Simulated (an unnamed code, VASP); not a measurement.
## PbO2 in VASP and in the unnamed code

```
Pb O
1.0
    -5.44445    5.44445    3.31178
     5.44445   -5.44445    3.31178
     5.44445    5.44445   -3.31178
Pb O
4 8
Direct
  0.17674 0.17674 0.35347
  0.82326 0.17674 0.00000
  0.17674 0.82326 0.00000
  0.82326 0.82326 0.64653
  0.50000 0.50000 0.50000
  0.00000 0.50000 0.00000
  0.50000 0.00000 0.00000
  0.00000 0.00000 0.50000
  0.00000 0.23771 0.23771
  0.76229 0.00000 0.76229
  0.23771 0.00000 0.23771
  0.00000 0.76229 0.76229
```

Alike in both runs: functional LDA; k mesh 4 × 4 × 4; occupations gaussian, width 0.1 eV; no spin polarisation.

The unnamed code relaxed the structure, and its values are those at the end. VASP's run is a single point on that final structure, the one shown.

|  | VASP | unnamed code |
| --- | --- | --- |
| version | VASP 6.6.1 | unnamed code |
| potentials or method | VASP PAW LDA potentials, release 64 (Pb_d, O) | scalar-relativistic, plane waves, PAW |
| plane-wave cutoff (eV) | 600 | 420 |
| valence electrons in the cell | 104 | 104 |

VASP gave:

```
gap on the k mesh at the Fermi level (eV) : none
pressure (GPa)                            : 0.1
rms of the force components (eV/Å)        : 0.011
```

Problem. Which values does the unnamed code return?

Solution. gap on the k mesh at the Fermi level (eV): none; pressure (GPa): 0.0; rms of the force components (eV/Å): 0.015.

LDA's correlation is that of Perdew and Zunger in VASP and of Perdew and Wang (1992) in the unnamed code. A gap of «none» marks a metal or a gap that the smearing closes.

Spin-orbit coupling is off throughout.

Cost of the runs:

- unnamed code: 89 s of wall time on 2 threads of an Arm Neoverse V2, started by `dft run input.yaml --threads 2 --pin off --max-ram 5120MiB --backend cpu --events-out ev --progress --plain --runs-dir out`.

Each time is that of a single run on a host shared with other jobs, which can slow it. The unnamed code's time covers its whole relaxation, of 10 steps. The unnamed code was a development build. These times show the scale of the cost.
